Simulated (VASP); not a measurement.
# GaAs in VASP: further runs

Runs on GaAs. Level: PBE. Tasks: single point.

Everything below comes from runs of VASP 6.6.1. Logs are shortened: lines on timing, memory, paths and dates and some standing lists are left out, and cuts for length are marked.

## Step 1: The cell of the first run

The cell holds a slab with vacuum, 8 atoms: a = 4.062 Å, b = 5.745 Å, c = 22.093 Å, α = 90.00°, β = 90.00°, γ = 90.00°.

## Step 2: Single point, PBE

INCAR reads:

```
PREC = Accurate
ENCUT = 520
EDIFF = 1E-6
ISMEAR = -1
SIGMA = 0.02
LREAL = False
LASPH = True
NELM = 80
ALGO = Normal
ISIF = 2
LWAVE = False
LCHARG = False
LDIPOL = True
IDIPOL = 3
DIPOL = 0.5 0.5 0.500
GGA = PE
NBANDS = 46
```

KPOINTS reads:

```
regular mesh
0
Gamma
  8 5 1
```

POSCAR reads:

```
GaAs
1.0
    4.0620561041      0.0000000000      0.0000000000
    0.0000000000      5.7446148336      0.0000000000
    0.0000000000      0.0000000000     22.0931000000
Ga As
4 4
Direct
    0.0000000000      0.8750000000      0.3621043639
    0.5000000000      0.3750000000      0.4540347876
    0.0000000000      0.8750000000      0.5459652119
    0.5000000000      0.3750000000      0.6378956361
    0.5000000000      0.6250000000      0.3621043639
    0.0000000000      0.1250000000      0.4540347876
    0.5000000000      0.6250000000      0.5459652119
    0.0000000000      0.1250000000      0.6378956361
```

Potentials or basis: VASP PAW PBE potentials, release 64 (Ga_d, As).

On the command line:

```
$ cat potpaw_PBE.64/Ga_d/POTCAR potpaw_PBE.64/As/POTCAR > POTCAR
$ mpirun -np 1 vasp_std > vasp.out
```

OUTCAR:

```text
PREC = Accurate
   ENCUT = 520
   EDIFF = 1E-6
   ISMEAR = -1
   LREAL = False
   LASPH = True
   NELM = 80
   ISIF = 2
   GGA = PE

 ion  position               nearest neighbor table
   1  0.000  0.875  0.362-   6 2.49   5 2.49   5 2.49
   2  0.500  0.375  0.454-   5 2.49   6 2.49   6 2.49   7 2.49
   3  0.000  0.875  0.546-   7 2.49   7 2.49   8 2.49   6 2.49
   4  0.500  0.375  0.638-   8 2.49   8 2.49   7 2.49
   5  0.500  0.625  0.362-   2 2.49   1 2.49   1 2.49
   6  0.000  0.125  0.454-   1 2.49   2 2.49   2 2.49   3 2.49
   7  0.500  0.625  0.546-   3 2.49   3 2.49   4 2.49   2 2.49
   8  0.000  0.125  0.638-   4 2.49   4 2.49   3 2.49

  LATTYP: Found a simple orthorhombic cell.
 ALAT       =     4.0620561041
 B/A-ratio  =     1.4142135624
 C/A-ratio  =     5.4388958286

  Lattice vectors:

 A1 = (   4.0620561041,   0.0000000000,   0.0000000000)
 A2 = (   0.0000000000,   5.7446148336,   0.0000000000)
 A3 = (   0.0000000000,   0.0000000000,  22.0931000000)

Analysis of symmetry for initial positions (statically):
=====================================================================
 Subroutine PRICEL returns:
 Original cell was already a primitive cell.

 Routine SETGRP: Setting up the symmetry group for a
 simple orthorhombic supercell.

 Subroutine GETGRP returns: Found  4 space group operations
 (whereof  2 operations were pure point group operations)
 out of a pool of  8 trial point group operations.

The static configuration has the point symmetry C_1h.
 The point group associated with its full space group is C_2v.

Analysis of symmetry for dynamics (positions and initial velocities):
=====================================================================
 Subroutine PRICEL returns:
 Original cell was already a primitive cell.

 Routine SETGRP: Setting up the symmetry group for a
 simple orthorhombic supercell.

 Subroutine GETGRP returns: Found  4 space group operations
 (whereof  2 operations were pure point group operations)
 out of a pool of  8 trial point group operations.

The dynamic configuration has the point symmetry C_1h.
 The point group associated with its full space group is C_2v.

 Subroutine INISYM returns: Found  4 space group operations
 (whereof  2 operations are pure point group operations),
 and found     1 'primitive' translations

----------------------------------------------------------------------------------------

                                     Primitive cell

  volume of cell :     515.5413

  direct lattice vectors                    reciprocal lattice vectors
     4.062056104  0.000000000  0.000000000     0.246180746  0.000000000  0.000000000
     0.000000000  5.744614834  0.000000000     0.000000000  0.174076075  0.000000000
     0.000000000  0.000000000 22.093100000     0.000000000  0.000000000  0.045263001

  length of vectors
     4.062056104  5.744614834 22.093100000     0.246180746  0.174076075  0.045263001

  position of ions in fractional coordinates (direct lattice)
     0.000000000  0.875000000  0.362104364
     0.500000000  0.375000000  0.454034788
     0.000000000  0.875000000  0.545965212
     0.500000000  0.375000000  0.637895636
     0.500000000  0.625000000  0.362104364
     0.000000000  0.125000000  0.454034788
     0.500000000  0.625000000  0.545965212
     0.000000000  0.125000000  0.637895636

  ion indices of the primitive-cell ions
   primitive index   ion index
                 1           1
                 2           2
                 3           3
                 4           4
                 5           5
                 6           6
                 7           7
                 8           8

----------------------------------------------------------------------------------------

 KPOINTS: regular mesh

Automatic generation of k-mesh.
 Grid dimensions read from file:
 generate k-points for:    8    5    1

 Generating k-lattice:

  Cartesian coordinates                     Fractional coordinates (reciprocal lattice)
     0.030772593  0.000000000  0.000000000     0.125000000  0.000000000  0.000000000
     0.000000000  0.034815215  0.000000000     0.000000000  0.200000000  0.000000000
     0.000000000  0.000000000  0.045263001     0.000000000  0.000000000  1.000000000

  Length of vectors
     0.030772593  0.034815215  0.045263001

  Shift w.r.t. Gamma in fractional coordinates (k-lattice)
     0.000000000  0.000000000  0.000000000

 Subroutine IBZKPT returns following result:
 ===========================================

 Found     15 irreducible k-points:

 Following reciprocal coordinates:
            Coordinates               Weight
  0.000000  0.000000  0.000000      1.000000
  0.125000  0.000000  0.000000      2.000000
  0.250000  0.000000  0.000000      2.000000
  0.375000  0.000000  0.000000      2.000000
  0.500000  0.000000  0.000000      1.000000
  0.000000  0.200000  0.000000      2.000000
  0.125000  0.200000  0.000000      4.000000
  0.250000  0.200000  0.000000      4.000000
  0.375000  0.200000  0.000000      4.000000
  0.500000  0.200000  0.000000      2.000000
  0.000000  0.400000  0.000000      2.000000
  0.125000  0.400000  0.000000      4.000000
  0.250000  0.400000  0.000000      4.000000
  0.375000  0.400000  0.000000      4.000000
  0.500000  0.400000  0.000000      2.000000
   k-points           NKPTS =     15   k-points in BZ     NKDIM =     15   number of bands    NBANDS=     46
   number of dos      NEDOS =    301   number of ions     NIONS =      8
   total plane-waves  NPLWV = 241920
   dimension x,y,z NGX =    30 NGY =   48 NGZ =  168
   dimension x,y,z NGXF=    60 NGYF=   96 NGZF=  336
   ions per type =               4   4
   NGX,Y,Z   is equivalent  to a cutoff of  12.28, 13.89, 12.64 a.u.
   NGXF,Y,Z  is equivalent  to a cutoff of  24.56, 27.78, 25.28 a.u.
 SYSTEM =  unknown system
   PREC   = accura    normal or accurate (medium, high low for compatibility)
   ISTART =      0    job   : 0-new  1-cont  2-samecut
   ICHARG =      2    charge: 1-file 2-atom 10-const
   ISPIN  =      1    spin polarized calculation?
   LNONCOLLINEAR =      F non collinear calculations
   LSORBIT =      F    spin-orbit coupling
   LASPH  =      T    aspherical Exc in radial PAW
   ENCUT  =  520.0 eV  38.22 Ry    6.18 a.u.   7.55 10.68 41.08*2*pi/ulx,y,z
   NELM   =     80;   NELMIN=  2; NELMDL= -5     # of ELM steps
   EDIFF  = 0.1E-05   stopping-criterion for ELM
   LREAL  =      F    real-space projection
[... 7 lines left out ...]
   TEBEG  =    0.0;   TEEND  =   0.0 temperature during run
   PSTRESS=    0.0 pullay stress
   NELECT =      72.0000    total number of electrons
   NUPDOWN=      -1.0000    fix difference up-down
   EMIN   =  10.00;   EMAX   =-10.00  energy-range for DOS
   EFERMI =   0.00;   METHOD = LEGACY
   ISMEAR =    -1;   SIGMA  =   0.02  broadening in eV -4-tet -1-fermi 0-gaus
   EFERMI_NEDOS =   21; number of points for ismear=-14 and -15
   IALGO  =     38    algorithm
   IMIX   =      4    mixing-type and parameters
     AMIX     =   0.40;   BMIX     =  1.00
     AMIX_MAG =   1.60;   BMIX_MAG =  1.00
  volume/ion in A,a.u.               =      64.44       434.88
  Fermi-wavevector in a.u.,A,eV,Ry     =   0.849372  1.605080  9.815684  0.721432
  Thomas-Fermi vector in A             =   1.965182
   LORBIT       =      0    0 simple, 1 ext, 2 COOP (PROOUT), +10 PAW based schemes
   GGA     = PE    functional components
   LHFCALC =     F    Hartree Fock is set to
   AEXX    =    0.0000 exact exchange contribution
   IVDW    =     0    specifies the selected vdW correction
   LEPSILON=     F    determine dielectric tensor
   LRPA    =     F    only Hartree local field effects (RPA)
 non-spin polarized calculation
  energy-cutoff  :      520.00
  volume of cell :      515.54
 maximum number of plane-waves:     13925
   NGX = 15   NGY = 21   NGZ = 83

 dipolmoment           0.000000      0.000000     -0.000000 electrons x Angstroem

 number of electron      72.0000079 magnetization

 dipolmoment           0.000000      0.000000      0.000000 electrons x Angstroem

 Free energy of the ion-electron system (eV)
  ---------------------------------------------------
  ext. energy  EPLUGINS =         0.00000000
  ---------------------------------------------------
  free energy    TOTEN  =       -30.24723485 eV

  energy without entropy =      -30.24723479  energy(sigma->0) =      -30.24723482

 E-fermi :  -1.4903     XC(G=0):  -4.1417

 val. band max:       -1.7543421407   @ k =   0.0000   0.0000   0.0000
 cond. band min:      -1.1919916001   @ k =   0.2500   0.0000   0.0000
 fundamental gap:      0.5623505407
 Fermi energy:        -1.4902868583

 k-point     1 :       0.0000    0.0000    0.0000
  band No.  band energies     occupation
      1     -16.5593      2.00000
      2     -16.5551      2.00000
      3     -16.5546      2.00000
      4     -16.5515      2.00000
      5     -16.4941      2.00000
      6     -16.4939      2.00000
[... 38 lines left out ...]
     45       2.5672      0.00000
     46       2.8219      0.00000

 k-point     2 :       0.1250    0.0000    0.0000
  band No.  band energies     occupation
      1     -16.5586      2.00000
      2     -16.5533      2.00000
      3     -16.5530      2.00000
      4     -16.5515      2.00000
      5     -16.4996      2.00000
      6     -16.4987      2.00000
[... 38 lines left out ...]
     45       2.4249      0.00000
     46       2.6851      0.00000

 k-point     3 :       0.2500    0.0000    0.0000
  band No.  band energies     occupation
      1     -16.5583      2.00000
      2     -16.5544      2.00000
      3     -16.5474      2.00000
      4     -16.5465      2.00000
      5     -16.5116      2.00000
      6     -16.5095      2.00000
[... 577 lines left out ...]
     45       3.4167      0.00000
     46       3.5926      0.00000

 k-point    15 :       0.5000    0.4000    0.0000
  band No.  band energies     occupation
      1     -16.5551      2.00000
      2     -16.5551      2.00000
      3     -16.5325      2.00000
      4     -16.5325      2.00000
      5     -16.5314      2.00000
      6     -16.5314      2.00000
[... 38 lines left out ...]
     45       3.7294      0.00000
     46       3.7294      0.00000

------------------------ aborting loop because EDIFF is reached ----------------------------------------

 vacuum level on the upper side and lower side of the slab       (xc-potential included)        -0.077        -0.077

  FORCE on cell =-STRESS in cart. coord.  units (eV):
  Direction    XX          YY          ZZ          XY          YZ          ZX
  --------------------------------------------------------------------------------------
  -------------------------------------------------------------------------------------
  Total       -1.4881867     -1.3148461      0.8493989      0.0000000      0.0000000      0.0000000
  in kB       -4.6249229     -4.0862225      2.6397255      0.0000000      0.0000000      0.0000000
  external PRESSURE =      -2.0238066 kB  Pullay stress =       0.0000000 kB

 VOLUME and BASIS-vectors are now :
 -----------------------------------------------------------------------------
  energy-cutoff  :      520.00
  volume of cell :      515.54
      direct lattice vectors                 reciprocal lattice vectors
     4.062056104  0.000000000  0.000000000     0.246180746  0.000000000  0.000000000
     0.000000000  5.744614834  0.000000000     0.000000000  0.174076075  0.000000000
     0.000000000  0.000000000 22.093100000     0.000000000  0.000000000  0.045263001

 POSITION                                       TOTAL-FORCE (eV/Angst)
 -----------------------------------------------------------------------------------
      0.00000      5.02654      8.00001         0.000000     -0.784331      1.129539
      2.03103      2.15423     10.03104         0.000000      0.061166     -0.022156
      0.00000      5.02654     12.06206         0.000000      0.061166      0.022156
      2.03103      2.15423     14.09309         0.000000     -0.784331     -1.129539
      2.03103      3.59038      8.00001         0.000000      0.129447     -1.080512
      0.00000      0.71808     10.03104         0.000000      0.593719     -0.549417
      2.03103      3.59038     12.06206         0.000000      0.593719      0.549417
      0.00000      0.71808     14.09309         0.000000      0.129447      1.080512
 -----------------------------------------------------------------------------------
    total drift:                                0.000000      0.000742      0.000014

  FREE ENERGIE OF THE ION-ELECTRON SYSTEM (eV)
  ---------------------------------------------------
  free  energy   TOTEN  =       -30.2472348484 eV

  energy  without entropy=      -30.2472347910  energy(sigma->0) =      -30.24723482

 vacuum level on the upper side and lower side of the slab         2.924         2.924
```

Run time: 6.2 min. Hardware: 1 thread of AMD EPYC 9R45 (Zen 5), shared host; peak memory 0.64 GiB.

What came out:

```
Free energy            : -30.2472 eV
Largest force          : 1.375 eV/Å
Band gap on the k mesh : 0.56 eV (least direct gap 0.57 eV)
```

Forces in eV/Å, atoms in the order of the input:
```
Ga   0.000 -0.784  1.130
Ga   0.000  0.061 -0.022
Ga   0.000  0.061  0.022
Ga   0.000 -0.784 -1.130
As   0.000  0.129 -1.081
As   0.000  0.594 -0.549
As   0.000  0.594  0.549
As   0.000  0.129  1.081
```

Levels at points of the mesh, in eV from the valence-band top:
```csv
k point,band 34,band 35,band 36,band 37,band 38,band 39
"(0.00, 0.00, 0.00)",-0.49,-0.42,0.00,0.57,1.50,2.00
"(0.50, 0.00, 0.00)",-1.92,-0.42,-0.42,0.78,0.78,2.42
```

Caveat: semilocal functionals underestimate gaps, and a narrow one can read as zero.

## Step 3: Single point, PBE

INCAR reads:

```
SYSTEM = GaAs
PREC     = Accurate       ! precision mode
ENCUT    = 520            ! plane-wave cutoff, eV
EDIFF    = 1E-7           ! SCF threshold, eV
ISMEAR   = -1             ! smearing method
SIGMA    = 0.02           ! smearing width, eV
LREAL    = .False.        ! projectors in reciprocal space
LASPH    = .True.         ! aspherical terms in the spheres
NELM     = 60             ! most SCF steps
ALGO     = Normal         ! electronic algorithm
ISIF     = 2              ! what is computed and relaxed
LWAVE    = .False.        ! write WAVECAR
LCHARG   = .False.        ! write CHGCAR
LDIPOL   = .True.       
IDIPOL   = 3            
DIPOL    = 0.5 0.5 0.500
GGA      = PE             ! functional
NBANDS   = 46             ! bands
```

KPOINTS reads:

```
Automatic mesh
0
Gamma
  8 5 1
  0 0 0
```

POSCAR reads:

```
GaAs
1.0
    4.0620561041      0.0000000000      0.0000000000
    0.0000000000      5.7446148336      0.0000000000
    0.0000000000      0.0000000000     22.0931000000
Ga As
4 4
Direct
    0.0000000000      0.8276019778      0.3835705845
    0.5000000000      0.4020461567      0.4483085175
    0.0000000000      0.9020468742      0.5516895180
    0.5000000000      0.3275940767      0.6164308728
    0.5000000000      0.6207143219      0.3504683306
    0.0000000000      0.1496489642      0.4565656050
    0.5000000000      0.6496439547      0.5434344588
    0.0000000000      0.1207036736      0.6495321118
```

Potentials or basis: VASP PAW PBE potentials, release 64 (Ga_d, As).

On the command line:

```
$ cat potpaw_PBE.64/Ga_d/POTCAR potpaw_PBE.64/As/POTCAR > POTCAR
$ mpirun -np 1 vasp_std > vasp.out
```

It took 6.3 min on 1 thread of AMD EPYC 9R45 (Zen 5), shared host; peak memory 0.63 GiB.

It converged, with:

- Free energy: -31.4846 eV
- Largest force: 0.032 eV/Å
- Band gap on the k mesh: 1.15 eV

Forces on the atoms (eV/Å):
```
Ga   0.000  0.009  0.001
Ga   0.000 -0.002  0.003
Ga   0.000 -0.003 -0.003
Ga   0.000  0.009 -0.002
As   0.000 -0.011 -0.030
As   0.000  0.004  0.000
As   0.000  0.004  0.000
As   0.000 -0.011  0.030
```

Levels at points of the mesh, in eV from the valence-band top:
```csv
k point,band 34,band 35,band 36,band 37,band 38,band 39
"(0.00, 0.00, 0.00)",-0.70,-0.51,0.00,1.15,1.61,1.82
"(0.50, 0.00, 0.00)",-1.69,-1.01,-1.01,1.17,1.17,2.07
```
